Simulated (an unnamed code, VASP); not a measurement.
Al2ClF in VASP and in the unnamed code

```xyz
4
Lattice="2.9527 -4.2547 -0.0165 2.9527 4.2547 -0.0165 -1.5487 0.0000 2.6181" Properties=species:S:1:pos:R:3 pbc="T T T"
Al    2.9527    1.8769   -0.0165
Al    2.9527   -1.8769   -0.0165
Cl    0.0000    0.0000    0.0000
F     2.9527    0.0000   -0.0165
```

Change from the starting cell: the structure that the rattled cell fell into.

Alike in both runs: functional PBE; k mesh 10 × 10 × 18; occupations gaussian, width 0.1 eV; no spin polarisation.

The unnamed code relaxed the structure, and its values are those at the end. VASP's run is a single point on that final structure, the one shown.

|  | VASP | unnamed code |
| --- | --- | --- |
| version | VASP 6.6.1 | unnamed code |
| potentials or method | VASP PAW PBE potentials, release 64 (Al, Cl, F), cutoff 520 eV | scalar-relativistic, plane waves, PAW |
| valence electrons in the cell | 20 | 20 |

|  | VASP | unnamed code | unnamed code less VASP |
| --- | --- | --- | --- |
| gap on the k mesh at the Fermi level (eV) | none | none | - |
| pressure (GPa) | -0.1 | 0.0 | +0.14 |
| rms of the force components (eV/Å) | 0.005 | 0.000 | -0.0048 |

A gap of «none» marks a metal or a gap that the smearing closes.

Run times:

|  | VASP | unnamed code |
| --- | --- | --- |
| wall time | not given | 104 s |
| run on | 1 core | 1 thread |
| processor | AMD EPYC 7R43 (Zen 3) | Intel Xeon Platinum 8488C (Sapphire Rapids) |
| launch command | `mpirun -np 1 vasp_std > vasp.out` | `dft run input.yaml --threads 1 --pin off --max-ram 2560MiB --backend cpu --events-out ev --progress --plain --runs-dir out` |

Each time is that of a single run on a host shared with other jobs, which can slow it. The unnamed code's time covers its whole relaxation, of 6 steps. The unnamed code was a development build. These times show the scale of the cost.
